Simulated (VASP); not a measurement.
Wanted: the native input for a VASP 6.6.1 run.

| Property | Result |
| --- | --- |
| Task | single point |
| Functional | PBE |
| Potentials or basis | VASP PAW PBE potentials, release 64 (O, Br, Na_pv, Bi_d) |
| Cutoff | 600 eV |
| k mesh | 5 × 5 × 2 |
| Occupations | gaussian, width 0.0661 eV |
| Spin | no spin polarisation |
| Dipole correction | no |
| Further INCAR settings | ALGO = Normal; EDIFF = 1e-06; NBANDS = 44 |

The structure of NaBi2BrO4 lies in POSCAR:

```
NaBi2BrO4
1.0
    3.7867130000      0.0000000000      0.0000000000
    0.0000000000      3.7867130000      0.0000000000
    0.0000000000      0.0000000000      8.9151740000
O Br Na Bi
4 1 1 2
Direct
    0.5000000000      0.0000000000      0.8470000000
    0.0000000000      0.5000000000      0.8470000000
    0.5000000000      0.0000000000      0.1530000000
    0.0000000000      0.5000000000      0.1530000000
    0.0000000000      0.0000000000      0.5000000000
    0.0000000000      0.0000000000      0.0000000000
    0.5000000000      0.5000000000      0.7265000000
    0.5000000000      0.5000000000      0.2735000000
```

These files were run (other wordings do the same):

INCAR

```
PREC     = Accurate       # precision mode
ENCUT    = 600            # plane-wave cutoff, eV
EDIFF    = 1E-6           # SCF threshold, eV
ISMEAR   = 0              # smearing method
SIGMA    = 0.0661         # smearing width, eV
LREAL    = False          # projectors in reciprocal space
LASPH    = True           # aspherical terms in the spheres
NELM     = 120            # most SCF steps
ALGO     = Normal         # electronic algorithm
ISIF     = 2              # what is computed and relaxed
LWAVE    = False          # write WAVECAR
LCHARG   = False          # write CHGCAR
GGA      = PE             # functional
NBANDS   = 44             # bands
GGA_COMPAT= False
```

KPOINTS

```
Automatic mesh
0
Gamma
  5 5 2
```

Potentials or basis: VASP PAW PBE potentials, release 64 (O, Br, Na_pv, Bi_d).

Run with:

```console
$ cat potpaw_PBE.64/O/POTCAR potpaw_PBE.64/Br/POTCAR potpaw_PBE.64/Na_pv/POTCAR potpaw_PBE.64/Bi_d/POTCAR > POTCAR
$ mpirun -np 1 vasp_std > vasp.out
```

Results of the run:

```
Pressure               : 6.5 GPa
Largest force          : 0.740 eV/Å
Band gap on the k mesh : zero (bands 34 and 35 overlap by 0.54 eV)
```

Caveat: the cell stands under pressure; spin-orbit coupling is left out, which moves the levels of the heavy elements.

It took 110 s on 1 thread of Intel(R) Xeon(R) Processor (Emerald Rapids), on a shared host, peak memory 0.3 GiB.
